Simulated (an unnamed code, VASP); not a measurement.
## ReW in VASP and in the unnamed code

File INCAR:

```
  PREC = Accurate
  ENCUT = 600
  EDIFF = 1E-7
  ISMEAR = 0
  SIGMA = 0.1
  LREAL = F
  LASPH = T
  NELM = 100
  ALGO = Normal
  ISIF = 3
  LWAVE = F
  LCHARG = F
  GGA = PE
  IBRION = 2
  NSW = 90
  EDIFFG = -0.04
```

Contents of KPOINTS:

```
Automatic mesh
0
Gamma
  4 6 4
```

File POSCAR:

```
ReW
1.0
    4.4848992912      0.0000000000      0.0000000000
    0.0000000000      2.9679480603      0.0000000000
    0.0000000000      0.0000000000      4.5791198645
Re W
2 2
Direct
    0.7500000000      0.0000000000      0.6870000000
    0.2500000000      0.0000000000      0.3130000000
    0.7500000000      0.5000000000      0.1880000000
    0.2500000000      0.5000000000      0.8120000000
```

Input for the unnamed code:

```yaml
crystal:
  lattice:
    - [4.4848992912, 0.0, 0.0]
    - [0.0, 2.9679480603, 0.0]
    - [0.0, 0.0, 4.5791198645]
  atoms:
    - { symbol: Re, position: [0.75, 0.0, 0.687] }
    - { symbol: Re, position: [0.25, 0.0, 0.313] }
    - { symbol: W, position: [0.75, 0.5, 0.188] }
    - { symbol: W, position: [0.25, 0.5, 0.812] }
basis:
  ecutwfc: 420
kpoints:
  mp_grid: { grid: [4, 6, 4] }
hamiltonian:
  xc: pbe
scf:
  occupations: { method: gaussian, width: 0.1 }
  lower_state_search: "off"
output:
  forces: true
  stress: true
  eigenvalues: true
relax:
  adjacent_minimum: "off"
  f_tol: 0.04
  max_steps: 70
  cell: { stress_tol: 0.4 }
```

Alike in both runs: task relaxation of cell and atoms; functional PBE; k mesh 4 × 6 × 4; occupations gaussian, width 0.1 eV; no spin polarisation.

```csv
,VASP,unnamed code
version,VASP 6.6.1,unnamed code
potentials or method,"VASP PAW PBE potentials, release 64 (Re, W_sv)","scalar-relativistic, plane waves, PAW"
plane-wave cutoff (eV),600,420
valence electrons in the cell,42,58
```

|  | VASP | unnamed code | unnamed code less VASP |
| --- | --- | --- | --- |
| gap on the k mesh at the Fermi level, each at its own relaxed structure (eV) | none | none | - |
| relaxed volume (Å³/atom) | 15.58 | 15.55 | -0.031 |
| relaxed length of the cell vector where the two differ most in proportion (Å) | 4.452 | 4.445 | -0.0068 |

A gap of «none» marks a metal or a gap that the smearing closes. VASP's potentials hold 42 valence electrons a cell and the unnamed code's 58, so a difference there can come from the potentials and not from the codes.

Spin-orbit coupling is off throughout. Noted on VASP's run: too few bands were computed for a metal, which touches its energy and stress.

Cost of the runs:

- unnamed code: 32 s of wall time on 1 thread of an Arm Neoverse V2, started by `dft run input.yaml --threads 1 --pin off --max-ram 2560MiB --backend cpu --events-out ev --progress --plain --runs-dir out`.

Each time is that of a single run on a host shared with other jobs, which can slow it. The unnamed code's time covers its whole relaxation, of 8 steps. The unnamed code was a development build. These times show the scale of the cost.
